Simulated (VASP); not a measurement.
# FeGe (P2_13) in VASP: single point with PBE

Aim: the single point of FeGe with PBE.

Everything below comes from runs of VASP 6.6.1. Logs are shortened: lines on timing, memory, paths and dates and some standing lists are left out, and cuts for length are marked.

## 1. The cell of the first run

It takes space group P2_13 (No. 198, cubic). The conventional cell has a = 4.663 Å, b = 4.663 Å, c = 4.663 Å, α = 90.00°, β = 90.00°, γ = 90.00°. Ge (site symmetry 3) has 7 Fe at 2.37 to 2.63 Å and 6 Ge at 2.89 Å within 3.1 Å. Within 3.1 Å of Fe (site symmetry 3) lie 7 Ge at 2.37 to 2.63 Å and 6 Fe at 2.86 Å.

## 2. Single point, PBE

POSCAR

```
FeGe
1.0
    4.6634920000      0.0000000000      0.0000000000
    0.0000000000      4.6634920000      0.0000000000
    0.0000000000      0.0000000000      4.6634920000
Ge Fe
4 4
Direct
    0.8420000000      0.8420000000      0.8420000000
    0.6580000000      0.1580000000      0.3420000000
    0.3420000000      0.6580000000      0.1580000000
    0.1580000000      0.3420000000      0.6580000000
    0.1350000000      0.1350000000      0.1350000000
    0.3650000000      0.8650000000      0.6350000000
    0.6350000000      0.3650000000      0.8650000000
    0.8650000000      0.6350000000      0.3650000000
```

INCAR.step1

```
PREC     = Accurate       # precision mode
ENCUT    = 520            # plane-wave cutoff, eV
EDIFF    = 1E-6           # SCF threshold, eV
ISMEAR   = 0              # smearing method
SIGMA    = 0.0321         # smearing width, eV
LREAL    = F              # projectors in reciprocal space
LASPH    = T              # aspherical terms in the spheres
NELM     = 80             # most SCF steps
ALGO     = Normal         # electronic algorithm
ISIF     = 2              # what is computed and relaxed
LWAVE    = F              # write WAVECAR
LCHARG   = T              # write CHGCAR
LMAXMIX  = 4              # l up to which the mixer works
GGA      = PE             # functional
NBANDS   = 54             # bands
```

KPOINTS.step1

```
Automatic mesh
0
Gamma
  6 6 6
```

INCAR.step2

```
PREC     = Accurate       # precision mode
ENCUT    = 520            # plane-wave cutoff, eV
EDIFF    = 1E-6           # SCF threshold, eV
ISMEAR   = -5             # smearing method
SIGMA    = 0.0321         # smearing width, eV
LREAL    = F              # projectors in reciprocal space
LASPH    = T              # aspherical terms in the spheres
NELM     = 80             # most SCF steps
ALGO     = Normal         # electronic algorithm
ISIF     = 2              # what is computed and relaxed
LWAVE    = F              # write WAVECAR
LCHARG   = F              # write CHGCAR
LMAXMIX  = 4              # l up to which the mixer works
GGA      = PE             # functional
LORBIT   = 11             # projections on sites
NBANDS   = 54             # bands
NEDOS    = 2001           # points of the DOS
ICHARG   = 11             # starting density
```

KPOINTS.step2

```
Automatic mesh
0
Gamma
  9 9 9
```

Potentials or basis: VASP PAW PBE potentials, release 64 (Ge_d, Fe).

Run with:

```
> cat potpaw_PBE.64/Ge_d/POTCAR potpaw_PBE.64/Fe/POTCAR > POTCAR
> cp INCAR.step1 INCAR
> cp KPOINTS.step1 KPOINTS
> mpirun -np 1 vasp_std > vasp.out
> cp INCAR.step2 INCAR
> cp KPOINTS.step2 KPOINTS
> mpirun -np 1 vasp_std > vasp.out
```

OUTCAR:

```text
PREC = Accurate
   ENCUT = 520
   EDIFF = 1E-6
   ISMEAR = -5
   LREAL = F
   LASPH = T
   NELM = 80
   ISIF = 2
   GGA = PE
   LORBIT = 11
   ICHARG = 11

 ion  position               nearest neighbor table
   1  0.842  0.842  0.842-   5 2.37   6 2.43   7 2.43   8 2.43   7 2.63   8 2.63   6 2.63   3 2.89
                             4 2.89   2 2.89   2 2.89   4 2.89   3 2.89
   2  0.658  0.158  0.342-   6 2.37   5 2.43   7 2.43   8 2.43   7 2.63   8 2.63   5 2.63   1 2.89
                             1 2.89   3 2.89   3 2.89   4 2.89   4 2.89
   3  0.342  0.658  0.158-   7 2.37   6 2.43   5 2.43   8 2.43   8 2.63   6 2.63   5 2.63   1 2.89
                             4 2.89   2 2.89   2 2.89   4 2.89   1 2.89
   4  0.158  0.342  0.658-   8 2.37   6 2.43   7 2.43   5 2.43   6 2.63   5 2.63   7 2.63   1 2.89
                             3 2.89   2 2.89   1 2.89   2 2.89   3 2.89
   5  0.135  0.135  0.135-   1 2.37   2 2.43   3 2.43   4 2.43   3 2.63   4 2.63   2 2.63   6 2.86
                             7 2.86   8 2.86   6 2.86   8 2.86   7 2.86
   6  0.365  0.865  0.635-   2 2.37   1 2.43   3 2.43   4 2.43   3 2.63   4 2.63   1 2.63   8 2.86
                             5 2.86   5 2.86   7 2.86   7 2.86   8 2.86
   7  0.635  0.365  0.865-   3 2.37   2 2.43   1 2.43   4 2.43   4 2.63   2 2.63   1 2.63   8 2.86
                             5 2.86   8 2.86   6 2.86   6 2.86   5 2.86
   8  0.865  0.635  0.365-   4 2.37   2 2.43   3 2.43   1 2.43   2 2.63   1 2.63   3 2.63   7 2.86
                             5 2.86   7 2.86   5 2.86   6 2.86   6 2.86

  LATTYP: Found a simple cubic cell.
 ALAT       =     4.6634920000

  Lattice vectors:

 A1 = (   4.6634920000,   0.0000000000,   0.0000000000)
 A2 = (   0.0000000000,   4.6634920000,   0.0000000000)
 A3 = (   0.0000000000,   0.0000000000,   4.6634920000)

Analysis of symmetry for initial positions (statically):
=====================================================================
 Subroutine PRICEL returns:
 Original cell was already a primitive cell.

 Routine SETGRP: Setting up the symmetry group for a
 simple cubic supercell.

 Subroutine GETGRP returns: Found 12 space group operations
 (whereof  3 operations were pure point group operations)
 out of a pool of 48 trial point group operations.

The static configuration has the point symmetry C_3 .
 The point group associated with its full space group is T   .

Analysis of symmetry for dynamics (positions and initial velocities):
=====================================================================
 Subroutine PRICEL returns:
 Original cell was already a primitive cell.

 Routine SETGRP: Setting up the symmetry group for a
 simple cubic supercell.

 Subroutine GETGRP returns: Found 12 space group operations
 (whereof  3 operations were pure point group operations)
 out of a pool of 48 trial point group operations.

The dynamic configuration has the point symmetry C_3 .
 The point group associated with its full space group is T   .

 Subroutine INISYM returns: Found 12 space group operations
 (whereof  3 operations are pure point group operations),
 and found     1 'primitive' translations

----------------------------------------------------------------------------------------

                                     Primitive cell

  volume of cell :     101.4224

  direct lattice vectors                    reciprocal lattice vectors
     4.663492000  0.000000000  0.000000000     0.214431589  0.000000000  0.000000000
     0.000000000  4.663492000  0.000000000     0.000000000  0.214431589  0.000000000
     0.000000000  0.000000000  4.663492000     0.000000000  0.000000000  0.214431589

  length of vectors
     4.663492000  4.663492000  4.663492000     0.214431589  0.214431589  0.214431589

  position of ions in fractional coordinates (direct lattice)
     0.842000000  0.842000000  0.842000000
     0.658000000  0.158000000  0.342000000
     0.342000000  0.658000000  0.158000000
     0.158000000  0.342000000  0.658000000
     0.135000000  0.135000000  0.135000000
     0.365000000  0.865000000  0.635000000
     0.635000000  0.365000000  0.865000000
     0.865000000  0.635000000  0.365000000

  ion indices of the primitive-cell ions
   primitive index   ion index
                 1           1
                 2           2
                 3           3
                 4           4
                 5           5
                 6           6
                 7           7
                 8           8

[... 27 lines left out ...]

 Following reciprocal coordinates:
            Coordinates               Weight
  0.000000  0.000000  0.000000      1.000000
  0.111111  0.000000  0.000000      6.000000
  0.222222  0.000000  0.000000      6.000000
  0.333333  0.000000  0.000000      6.000000
  0.444444  0.000000  0.000000      6.000000
  0.111111  0.111111  0.000000     12.000000
[... 16 lines left out ...]
  0.222222  0.111111  0.111111     24.000000
  0.333333  0.111111  0.111111     24.000000
 [... further k-points ...]
   k-points           NKPTS =     45   k-points in BZ     NKDIM =     45   number of bands    NBANDS=     54
   number of dos      NEDOS =   2001   number of ions     NIONS =      8
   total plane-waves  NPLWV =  46656
   dimension x,y,z NGX =    36 NGY =   36 NGZ =   36
   dimension x,y,z NGXF=    72 NGYF=   72 NGZF=   72
   ions per type =               4   4
   NGX,Y,Z   is equivalent  to a cutoff of  12.83, 12.83, 12.83 a.u.
   NGXF,Y,Z  is equivalent  to a cutoff of  25.67, 25.67, 25.67 a.u.
 SYSTEM =  unknown system
   PREC   = accura    normal or accurate (medium, high low for compatibility)
   ISTART =      0    job   : 0-new  1-cont  2-samecut
   ICHARG =     11    charge: 1-file 2-atom 10-const
   ISPIN  =      1    spin polarized calculation?
   LNONCOLLINEAR =      F non collinear calculations
   LSORBIT =      F    spin-orbit coupling
   LASPH  =      T    aspherical Exc in radial PAW
   ENCUT  =  520.0 eV  38.22 Ry    6.18 a.u.   8.67  8.67  8.67*2*pi/ulx,y,z
   NELM   =     80;   NELMIN=  2; NELMDL=  0     # of ELM steps
   EDIFF  = 0.1E-05   stopping-criterion for ELM
   LREAL  =      F    real-space projection
   EDIFFG = 0.1E-04   stopping-criterion for IOM
   NSW    =      0    number of steps for IOM
   IBRION =     -1    ionic relax: 0-MD 1-quasi-New 2-CG
   NFREE  =      0    steps in history (QN), initial steepest desc. (CG)
   ISIF   =      2    stress and relaxation
   ISYM   =      2    0-nonsym 1-usesym 2-fastsym
   POTIM  = 0.5000    time-step for ionic-motion
   TEBEG  =    0.0;   TEEND  =   0.0 temperature during run
   PSTRESS=    0.0 pullay stress
   NELECT =      88.0000    total number of electrons
   NUPDOWN=      -1.0000    fix difference up-down
   EMIN   =  10.00;   EMAX   =-10.00  energy-range for DOS
   EFERMI =   0.00;   METHOD = LEGACY
   ISMEAR =    -5;   SIGMA  =   0.03  broadening in eV -4-tet -1-fermi 0-gaus
   EFERMI_NEDOS =   21; number of points for ismear=-14 and -15
   IALGO  =     38    algorithm
   IMIX   =      4    mixing-type and parameters
     AMIX     =   0.40;   BMIX     =  1.00
     AMIX_MAG =   1.60;   BMIX_MAG =  1.00
  volume/ion in A,a.u.               =      12.68        85.55
  Fermi-wavevector in a.u.,A,eV,Ry     =   1.561437  2.950688 33.172170  2.438086
  Thomas-Fermi vector in A             =   2.664503
   LORBIT       =     11    0 simple, 1 ext, 2 COOP (PROOUT), +10 PAW based schemes
   GGA     = PE    functional components
   LHFCALC =     F    Hartree Fock is set to
   AEXX    =    0.0000 exact exchange contribution
   IVDW    =     0    specifies the selected vdW correction
   LEPSILON=     F    determine dielectric tensor
   LRPA    =     F    only Hartree local field effects (RPA)
 non-spin polarized calculation
 Fermi weights with tetrahedron method with Bloechl corrections
  energy-cutoff  :      520.00
  volume of cell :      101.42
 maximum number of plane-waves:      2777
 NGX is ok and might be reduce to    36

 number of electron      87.9999929 magnetization

 Free energy of the ion-electron system (eV)
  ---------------------------------------------------
  ext. energy  EPLUGINS =         0.00000000
  ---------------------------------------------------
  free energy    TOTEN  =       -51.59200454 eV

  energy without entropy =      -51.59200454  energy(sigma->0) =      -51.59200454

 E-fermi :   8.0517     XC(G=0): -12.9728

 val. band max:        8.0442066163   @ k =   0.2222   0.1111   0.1111
 cond. band min:       8.1188757443   @ k =   0.3333   0.2222   0.0000
 fundamental gap:      0.0746691279
 Fermi energy:         8.0516612190

 k-point     1 :       0.0000    0.0000    0.0000
  band No.  band energies     occupation
      1     -16.5160      2.00000
      2     -16.5160      2.00000
      3     -16.5160      2.00000
      4     -16.4774      2.00000
      5     -16.4774      2.00000
      6     -16.4774      2.00000
[... 1357 lines left out ...]
     53      11.7146      0.00000
     54      12.4979      0.00000

 [... further k-points ...]

------------------------ aborting loop because EDIFF is reached ----------------------------------------

  FORCE on cell =-STRESS in cart. coord.  units (eV):
  Direction    XX          YY          ZZ          XY          YZ          ZX
  --------------------------------------------------------------------------------------
  -------------------------------------------------------------------------------------
  Total       -1.8682673     -1.8682673     -1.8682673     -0.0000000      0.0000000     -0.0000000
  in kB      -29.5131720    -29.5131720    -29.5131720     -0.0000000      0.0000000     -0.0000000
  external PRESSURE =     -29.5131720 kB  Pullay stress =       0.0000000 kB

 VOLUME and BASIS-vectors are now :
 -----------------------------------------------------------------------------
  energy-cutoff  :      520.00
  volume of cell :      101.42
      direct lattice vectors                 reciprocal lattice vectors
     4.663492000  0.000000000  0.000000000     0.214431589  0.000000000  0.000000000
     0.000000000  4.663492000  0.000000000     0.000000000  0.214431589  0.000000000
     0.000000000  0.000000000  4.663492000     0.000000000  0.000000000  0.214431589

 POSITION                                       TOTAL-FORCE (eV/Angst)
 -----------------------------------------------------------------------------------
      3.92666      3.92666      3.92666        -0.232427     -0.232427     -0.232427
      3.06858      0.73683      1.59491         0.232427      0.232427     -0.232427
      1.59491      3.06858      0.73683        -0.232427      0.232427      0.232427
      0.73683      1.59491      3.06858         0.232427     -0.232427      0.232427
      0.62957      0.62957      0.62957        -0.069030     -0.069030     -0.069030
      1.70217      4.03392      2.96132         0.069030      0.069030     -0.069030
      2.96132      1.70217      4.03392        -0.069030      0.069030      0.069030
      4.03392      2.96132      1.70217         0.069030     -0.069030      0.069030
 -----------------------------------------------------------------------------------
    total drift:                               -0.000001     -0.000000      0.000000

  FREE ENERGIE OF THE ION-ELECTRON SYSTEM (eV)
  ---------------------------------------------------
  free  energy   TOTEN  =       -51.5920045438 eV

  energy  without entropy=      -51.5920045438  energy(sigma->0) =      -51.59200454

 total charge

# of ion       s       p       d       tot
------------------------------------------
    1        1.113   1.237  10.124  12.474
    2        1.113   1.237  10.124  12.474
    3        1.113   1.237  10.124  12.474
    4        1.113   1.237  10.124  12.474
    5        0.377   0.500   6.481   7.358
    6        0.377   0.500   6.481   7.358
    7        0.377   0.500   6.481   7.358
    8        0.377   0.500   6.481   7.358
--------------------------------------------------
tot          5.960   6.946  66.421  79.328
```

Wall time 4.4 min (1 thread of Intel Xeon Platinum 8375C at 2.90GHz (Ice Lake), shared host); peak memory 0.32 GiB.

What came out:

```
Valence electrons inside the program's atomic spheres : Ge 12.47; Fe 7.36
```
